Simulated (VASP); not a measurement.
# Mg3TiCu4 in VASP: a series of runs

The runs below take Mg3TiCu4 through single point, with PBE.

Everything below comes from runs of VASP 6.6.1. Logs are shortened: lines on timing, memory, paths and dates and some standing lists are left out, and cuts for length are marked.

## 1. The cell of the first run

The typed cell holds 8 atoms: a = 5.906 Å, b = 5.906 Å, c = 3.554 Å, α = 90.00°, β = 90.00°, γ = 90.00°.

The cell was generated, and may not be a known phase.

## 2. Single point, PBE

Input file INCAR:

```
PREC = Accurate
ENCUT = 520
EDIFF = 1E-7
ISMEAR = 0
SIGMA = 0.2
LREAL = False
LASPH = True
NELM = 100
ALGO = Normal
ISIF = 2
LWAVE = False
LCHARG = False
GGA = PE
NBANDS = 41
```

Input file KPOINTS:

```
regular mesh
0
Gamma
  4 4 3
```

Input file POSCAR:

```
Mg3TiCu4
1.0
    5.9064363258      0.0000000000      0.0000000000
    0.0000000000      5.9064363258      0.0000000000
    0.0000000000      0.0000000000      3.5537921212
Mg Ti Cu
3 1 4
Direct
    0.0000000000      0.0000000000      0.7115733324
    0.5000000000      0.0000000000      0.7115996327
    0.0000000000      0.5000000000      0.7115996327
    0.5000000000      0.5000000000      0.7106132449
    0.7357970686      0.7357970686      0.2110934243
    0.2642029314      0.2642029314      0.2110934243
    0.2642029314      0.7357970686      0.2110934243
    0.7357970686      0.2642029314      0.2110934243
```

Potentials or basis: VASP PAW PBE potentials, release 64 (Mg, Ti_sv, Cu).

Run with:

```console
$ cat potpaw_PBE.64/Mg/POTCAR potpaw_PBE.64/Ti_sv/POTCAR potpaw_PBE.64/Cu/POTCAR > POTCAR
$ mpirun -np 1 vasp_std > vasp.out
```

OUTCAR:

```text
PREC = Accurate
   ENCUT = 520
   EDIFF = 1E-7
   ISMEAR = 0
   LREAL = False
   LASPH = True
   NELM = 100
   ISIF = 2
   GGA = PE

 ion  position               nearest neighbor table
   1  0.000  0.000  0.712-   5 2.83   6 2.83   7 2.83   8 2.83   5 2.83   6 2.83   7 2.83   8 2.83
                             2 2.95   3 2.95   3 2.95   2 2.95
   2  0.500  0.000  0.712-   5 2.74   6 2.74   7 2.74   8 2.74   5 2.75   6 2.75   7 2.75   8 2.75
                             1 2.95   1 2.95   4 2.95   4 2.95
   3  0.000  0.500  0.712-   5 2.74   6 2.74   7 2.74   8 2.74   5 2.75   6 2.75   7 2.75   8 2.75
                             1 2.95   1 2.95   4 2.95   4 2.95
   4  0.500  0.500  0.711-   5 2.65   6 2.65   7 2.65   8 2.65   5 2.65   6 2.65   7 2.65   8 2.65
                             2 2.95   3 2.95   2 2.95   3 2.95
   5  0.736  0.736  0.211-   4 2.65   4 2.65   2 2.74   3 2.74   2 2.75   3 2.75   8 2.79   7 2.79
                             1 2.83   1 2.83
   6  0.264  0.264  0.211-   4 2.65   4 2.65   2 2.74   3 2.74   2 2.75   3 2.75   8 2.79   7 2.79
                             1 2.83   1 2.83
   7  0.264  0.736  0.211-   4 2.65   4 2.65   2 2.74   3 2.74   2 2.75   3 2.75   6 2.79   5 2.79
                             1 2.83   1 2.83
   8  0.736  0.264  0.211-   4 2.65   4 2.65   2 2.74   3 2.74   2 2.75   3 2.75   6 2.79   5 2.79
                             1 2.83   1 2.83

  LATTYP: Found a simple tetragonal cell.
 ALAT       =     5.9064363258
 C/A-ratio  =     0.6016812720

  Lattice vectors:

 A1 = (   5.9064363258,   0.0000000000,   0.0000000000)
 A2 = (   0.0000000000,   5.9064363258,   0.0000000000)
 A3 = (   0.0000000000,   0.0000000000,   3.5537921212)

Analysis of symmetry for initial positions (statically):
=====================================================================
 Subroutine PRICEL returns:
 Original cell was already a primitive cell.

 Routine SETGRP: Setting up the symmetry group for a
 simple tetragonal supercell.

 Subroutine GETGRP returns: Found  8 space group operations
 (whereof  8 operations were pure point group operations)
 out of a pool of 16 trial point group operations.

The static configuration has the point symmetry C_4v.

Analysis of symmetry for dynamics (positions and initial velocities):
=====================================================================
 Subroutine PRICEL returns:
 Original cell was already a primitive cell.

 Routine SETGRP: Setting up the symmetry group for a
 simple tetragonal supercell.

 Subroutine GETGRP returns: Found  8 space group operations
 (whereof  8 operations were pure point group operations)
 out of a pool of 16 trial point group operations.

The dynamic configuration has the point symmetry C_4v.

 Subroutine INISYM returns: Found  8 space group operations
 (whereof  8 operations are pure point group operations),
 and found     1 'primitive' translations

----------------------------------------------------------------------------------------

                                     Primitive cell

  volume of cell :     123.9776

  direct lattice vectors                    reciprocal lattice vectors
     5.906436326  0.000000000  0.000000000     0.169306828  0.000000000  0.000000000
     0.000000000  5.906436326  0.000000000     0.000000000  0.169306828  0.000000000
     0.000000000  0.000000000  3.553792121     0.000000000  0.000000000  0.281389560

  length of vectors
     5.906436326  5.906436326  3.553792121     0.169306828  0.169306828  0.281389560

  position of ions in fractional coordinates (direct lattice)
     0.000000000  0.000000000  0.711573332
     0.500000000  0.000000000  0.711599633
     0.000000000  0.500000000  0.711599633
     0.500000000  0.500000000  0.710613245
     0.735797069  0.735797069  0.211093424
     0.264202931  0.264202931  0.211093424
     0.264202931  0.735797069  0.211093424
     0.735797069  0.264202931  0.211093424

  ion indices of the primitive-cell ions
   primitive index   ion index
                 1           1
                 2           2
                 3           3
                 4           4
                 5           5
                 6           6
                 7           7
                 8           8

----------------------------------------------------------------------------------------

 KPOINTS: regular mesh

Automatic generation of k-mesh.
 Grid dimensions read from file:
 generate k-points for:    4    4    3

 Generating k-lattice:

  Cartesian coordinates                     Fractional coordinates (reciprocal lattice)
     0.042326707  0.000000000  0.000000000     0.250000000  0.000000000  0.000000000
     0.000000000  0.042326707  0.000000000     0.000000000  0.250000000  0.000000000
     0.000000000  0.000000000  0.093796520     0.000000000  0.000000000  0.333333333

  Length of vectors
     0.042326707  0.042326707  0.093796520

  Shift w.r.t. Gamma in fractional coordinates (k-lattice)
     0.000000000  0.000000000  0.000000000

 Subroutine IBZKPT returns following result:
 ===========================================

 Found     12 irreducible k-points:

 Following reciprocal coordinates:
            Coordinates               Weight
  0.000000  0.000000  0.000000      1.000000
  0.250000  0.000000  0.000000      4.000000
  0.500000  0.000000  0.000000      2.000000
  0.250000  0.250000  0.000000      4.000000
  0.500000  0.250000  0.000000      4.000000
  0.500000  0.500000  0.000000      1.000000
  0.000000  0.000000  0.333333      2.000000
  0.250000  0.000000  0.333333      8.000000
  0.500000  0.000000  0.333333      4.000000
  0.250000  0.250000  0.333333      8.000000
  0.500000  0.250000  0.333333      8.000000
  0.500000  0.500000  0.333333      2.000000
   k-points           NKPTS =     12   k-points in BZ     NKDIM =     12   number of bands    NBANDS=     41
   number of dos      NEDOS =    301   number of ions     NIONS =      8
   total plane-waves  NPLWV =  64512
   dimension x,y,z NGX =    48 NGY =   48 NGZ =   28
   dimension x,y,z NGXF=    96 NGYF=   96 NGZF=   56
   ions per type =               3   1   4
   NGX,Y,Z   is equivalent  to a cutoff of  13.51, 13.51, 13.10 a.u.
   NGXF,Y,Z  is equivalent  to a cutoff of  27.02, 27.02, 26.20 a.u.
 SYSTEM =  unknown system
   PREC   = accura    normal or accurate (medium, high low for compatibility)
   ISTART =      0    job   : 0-new  1-cont  2-samecut
   ICHARG =      2    charge: 1-file 2-atom 10-const
   ISPIN  =      1    spin polarized calculation?
   LNONCOLLINEAR =      F non collinear calculations
   LSORBIT =      F    spin-orbit coupling
   LASPH  =      T    aspherical Exc in radial PAW
   ENCUT  =  520.0 eV  38.22 Ry    6.18 a.u.  10.98 10.98  6.61*2*pi/ulx,y,z
   NELM   =    100;   NELMIN=  2; NELMDL= -5     # of ELM steps
   EDIFF  = 0.1E-06   stopping-criterion for ELM
   LREAL  =      F    real-space projection
   EDIFFG = 0.1E-05   stopping-criterion for IOM
   NSW    =      0    number of steps for IOM
   IBRION =     -1    ionic relax: 0-MD 1-quasi-New 2-CG
   NFREE  =      0    steps in history (QN), initial steepest desc. (CG)
   ISIF   =      2    stress and relaxation
   ISYM   =      2    0-nonsym 1-usesym 2-fastsym
   POTIM  = 0.5000    time-step for ionic-motion
   TEBEG  =    0.0;   TEEND  =   0.0 temperature during run
   PSTRESS=    0.0 pullay stress
   NELECT =      62.0000    total number of electrons
   NUPDOWN=      -1.0000    fix difference up-down
   EMIN   =  10.00;   EMAX   =-10.00  energy-range for DOS
   EFERMI =   0.00;   METHOD = LEGACY
   ISMEAR =     0;   SIGMA  =   0.20  broadening in eV -4-tet -1-fermi 0-gaus
   EFERMI_NEDOS =   21; number of points for ismear=-14 and -15
   IALGO  =     38    algorithm
   IMIX   =      4    mixing-type and parameters
     AMIX     =   0.40;   BMIX     =  1.00
     AMIX_MAG =   1.60;   BMIX_MAG =  1.00
  volume/ion in A,a.u.               =      15.50       104.58
  Fermi-wavevector in a.u.,A,eV,Ry     =   1.299444  2.455594 22.974196  1.688556
  Thomas-Fermi vector in A             =   2.430708
   LORBIT       =      0    0 simple, 1 ext, 2 COOP (PROOUT), +10 PAW based schemes
   GGA     = PE    functional components
   LHFCALC =     F    Hartree Fock is set to
   AEXX    =    0.0000 exact exchange contribution
   IVDW    =     0    specifies the selected vdW correction
   LEPSILON=     F    determine dielectric tensor
   LRPA    =     F    only Hartree local field effects (RPA)
 non-spin polarized calculation
 Gauss-broadening in eV      SIGMA  =   0.20
  energy-cutoff  :      520.00
  volume of cell :      123.98
 maximum number of plane-waves:      3368
 NGX is ok and might be reduce to    48

 number of electron      61.9999953 magnetization

 Free energy of the ion-electron system (eV)
  ---------------------------------------------------
  ext. energy  EPLUGINS =         0.00000000
  ---------------------------------------------------
  free energy    TOTEN  =       -27.63172610 eV

  energy without entropy =      -27.52270510  energy(sigma->0) =      -27.57721560

 E-fermi :   5.4533     XC(G=0): -10.7847

 val. band max:        5.3872382319   @ k =   0.2500   0.0000   0.3333
 cond. band min:       5.5073289442   @ k =   0.2500   0.2500   0.3333
 fundamental gap:      0.1200907123
 Fermi energy:         5.4533258812

 k-point     1 :       0.0000    0.0000    0.0000
  band No.  band energies     occupation
      1     -51.6864      2.00000
      2     -27.9465      2.00000
      3     -27.9465      2.00000
      4     -27.8991      2.00000
      5      -2.4363      2.00000
      6       0.9093      2.00000
[... 33 lines left out ...]
     40      11.8905      0.00000
     41      13.1222      0.00000

 k-point     2 :       0.2500    0.0000    0.0000
  band No.  band energies     occupation
      1     -51.6864      2.00000
      2     -27.9466      2.00000
      3     -27.9465      2.00000
      4     -27.8991      2.00000
      5      -2.1556      2.00000
      6      -0.0936      2.00000
[... 434 lines left out ...]
      1     -51.6840      2.00000
      2     -27.9431      2.00000
      3     -27.9431      2.00000
      4     -27.9365      2.00000
      5       0.7008      2.00000
      6       0.7008      2.00000
[... 33 lines left out ...]
     40      10.2700      0.00000
     41      10.2762      0.00000

------------------------ aborting loop because EDIFF is reached ----------------------------------------

  FORCE on cell =-STRESS in cart. coord.  units (eV):
  Direction    XX          YY          ZZ          XY          YZ          ZX
  --------------------------------------------------------------------------------------
  -------------------------------------------------------------------------------------
  Total        0.4990785      0.4990785      0.2698189      0.0000000      0.0000000     -0.0000000
  in kB        6.4496539      6.4496539      3.4869034      0.0000000      0.0000000     -0.0000000
  external PRESSURE =       5.4620704 kB  Pullay stress =       0.0000000 kB

 VOLUME and BASIS-vectors are now :
 -----------------------------------------------------------------------------
  energy-cutoff  :      520.00
  volume of cell :      123.98
      direct lattice vectors                 reciprocal lattice vectors
     5.906436326  0.000000000  0.000000000     0.169306828  0.000000000  0.000000000
     0.000000000  5.906436326  0.000000000     0.000000000  0.169306828  0.000000000
     0.000000000  0.000000000  3.553792121     0.000000000  0.000000000  0.281389560

 POSITION                                       TOTAL-FORCE (eV/Angst)
 -----------------------------------------------------------------------------------
      0.00000      0.00000      2.52878        -0.000000     -0.000000     -0.005457
      2.95322      0.00000      2.52888        -0.000000      0.000000     -0.005933
      0.00000      2.95322      2.52888        -0.000000     -0.000000     -0.005933
      2.95322      2.95322      2.52537        -0.000000      0.000000      0.012493
      4.34594      4.34594      0.75018        -0.004597     -0.004597      0.001208
      1.56050      1.56050      0.75018         0.004597      0.004597      0.001208
      1.56050      4.34594      0.75018         0.004597     -0.004597      0.001208
      4.34594      1.56050      0.75018        -0.004597      0.004597      0.001208
 -----------------------------------------------------------------------------------
    total drift:                                0.000000      0.000000     -0.004438

  FREE ENERGIE OF THE ION-ELECTRON SYSTEM (eV)
  ---------------------------------------------------
  free  energy   TOTEN  =       -27.6317261015 eV

  energy  without entropy=      -27.5227050963  energy(sigma->0) =      -27.57721560
```

Run time: 38 s. Hardware: 1 thread of Intel Xeon 6975P-C (Granite Rapids), shared host; peak memory 0.27 GiB.

What came out:

| Item | Value |
| --- | --- |
| Free energy | -27.6317 eV |
| Pressure | 0.5 GPa |
| Largest force | 0.012 eV/Å |
| Band gap on the k mesh | zero (bands 31 and 32 overlap by 1.16 eV) |

Forces on the atoms (eV/Å):
```
Mg   0.000  0.000 -0.005
Mg   0.000  0.000 -0.006
Mg   0.000  0.000 -0.006
Ti   0.000  0.000  0.012
Cu  -0.005 -0.005  0.001
Cu   0.005  0.005  0.001
Cu   0.005 -0.005  0.001
Cu  -0.005  0.005  0.001
```

Stress tensor (GPa, compression positive):
```
0.64 0.00 0.00
0.00 0.64 0.00
0.00 0.00 0.35
```

Caveat: the k points lie up to 0.59 Å⁻¹ apart, too coarse for converged energies and pressures of a metal.

## 3. Single point, PBE

Input file INCAR:

```
PREC = Accurate
ENCUT = 520
EDIFF = 1E-7
ISMEAR = 0
SIGMA = 0.2
LREAL = F
LASPH = T
NELM = 80
ALGO = Fast
ISIF = 2
LWAVE = F
LCHARG = T
GGA = PE
LELF = T
LVHAR = T
NBANDS = 41
```

Input file KPOINTS:

```
Automatic mesh
0
Gamma
  8 4 4
```

Input file POSCAR:

```
Mg3TiCu4
1.0
    0.0000000000      0.0000000000      3.0861789001
    6.3389237086      0.0000000000      0.0000000000
    0.0000000000      6.3389237086      0.0000000000
Mg Ti Cu
3 1 4
Direct
    0.5000000000      0.0000000000      0.0000000000
    0.5000000000      0.5000000000      0.0000000000
    0.5000000000      1.0000000000      0.5000000000
    0.5000000000      0.5000000000      0.5000000000
    0.0000000000      0.7358894404      0.7358894404
    0.0000000000      0.2641105596      0.2641105596
    0.0000000000      0.2641105596      0.7358894404
    0.0000000000      0.7358894404      0.2641105596
```

Potentials or basis: VASP PAW PBE potentials, release 64 (Mg, Ti_sv, Cu).

Run with:

```console
$ cat potpaw_PBE.64/Mg/POTCAR potpaw_PBE.64/Ti_sv/POTCAR potpaw_PBE.64/Cu/POTCAR > POTCAR
$ mpirun -np 1 vasp_std > vasp.out
```

Wall time 2.8 min (1 thread of Intel Xeon 6975P-C (Granite Rapids), shared host); peak memory 0.31 GiB.

Results (log left out):

* Free energy: -28.0237 eV
* Pressure: 0.2 GPa
* Largest force: 0.007 eV/Å
* Band gap on the k mesh: zero (bands 31 and 32 overlap by 1.39 eV)

Forces in eV/Å, atoms in the order of the input:
```
Mg   0.000  0.000  0.000
Mg   0.000  0.000  0.000
Mg   0.000  0.000  0.000
Ti   0.000  0.000  0.000
Cu   0.005  0.005  0.000
Cu  -0.005 -0.005  0.000
Cu  -0.005  0.005  0.000
Cu   0.005 -0.005  0.000
```

Stress tensor (GPa, compression positive):
```
-0.15  0.00  0.00
 0.00 -0.15  0.00
 0.00  0.00  0.86
```

Levels at points of the mesh, in eV from the Fermi level:
```tsv
k point	band 27	band 28	band 29	band 30	band 31	band 32	band 33	band 34	band 35	band 36
(0.00, 0.00, 0.00)	-2.50	-2.07	-2.07	-0.90	-0.78	-0.78	0.30	1.42	1.64	1.64
(0.50, 0.00, 0.00)	-1.17	-1.17	-0.93	-0.61	-0.61	-0.31	-0.08	0.78	1.24	1.24
(0.00, 0.50, 0.00)	-2.45	-2.08	-2.04	-1.94	-0.27	0.60	0.84	1.52	1.61	1.66
(0.50, 0.50, 0.00)	-1.94	-1.76	-1.16	-0.81	-0.78	0.55	0.56	0.85	0.86	1.87
(0.00, 0.50, 0.50)	-2.83	-2.78	-0.45	0.00	0.01	1.64	1.64	1.66	1.72	1.72
(0.50, 0.50, 0.50)	-1.82	-1.49	-1.37	-1.34	-1.01	-1.01	0.88	0.88	0.89	1.93
```

(Continued in part 2 of 2.)

The gap in the log of VASP goes by the Fermi energy; the results here count the filled bands.